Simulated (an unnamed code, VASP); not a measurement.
**In3Se: VASP beside the unnamed code**

```
CELL_PARAMETERS angstrom
4.58478 0.00000 0.00000
0.00000 4.58478 0.00000
0.00000 0.00000 4.86903
ATOMIC_POSITIONS crystal
In 0.00000 0.50000 0.50000
In 0.50000 0.00000 0.50000
In 0.50000 0.50000 0.00000
Se 0.00000 0.00000 0.00000
```

Alike in both runs: task single point; functional PBEsol; dispersion D3(BJ); k mesh 10 × 10 × 10; occupations gaussian, width 0.15 eV; no spin polarisation.

```csv
,VASP,unnamed code
version,VASP 6.6.1,unnamed code
potentials or method,"VASP PAW PBE potentials, release 64 (In_d, Se)","scalar-relativistic, plane waves, PAW"
plane-wave cutoff (eV),520,420
valence electrons in the cell,45,55
```

```csv
,VASP,unnamed code,unnamed code less VASP
gap on the k mesh at the Fermi level (eV),none,none,-
pressure (GPa),-2.6,-2.5,+0.02
"traceless stress, the component that is largest in VASP (GPa)",-0.36,-0.36,+0.002
```

VASP's potentials were made for PBE, not for PBEsol, and the unnamed code warns of the same on its side. A gap of «none» marks a metal or a gap that the smearing closes. VASP's potentials hold 45 valence electrons a cell and the unnamed code's 55, so a difference there can come from the potentials and not from the codes.

Run times:

|  | VASP | unnamed code |
| --- | --- | --- |
| wall time | not given | 6.2 s |
| run on | 1 core | 2 threads |
| processor | Intel Xeon Platinum 8488C (Sapphire Rapids) | Intel Xeon 6975P-C (Granite Rapids) |
| launch command | `mpirun -np 1 vasp_std > vasp.out` | `dft run input.yaml --threads 2 --pin off --max-ram 4096MiB --backend cpu --events-out ev --progress --plain --runs-dir out` |

Each time is that of a single run on a shared host, so it is rough. A run may also have computed things that aren't shown. The unnamed code was a development build.
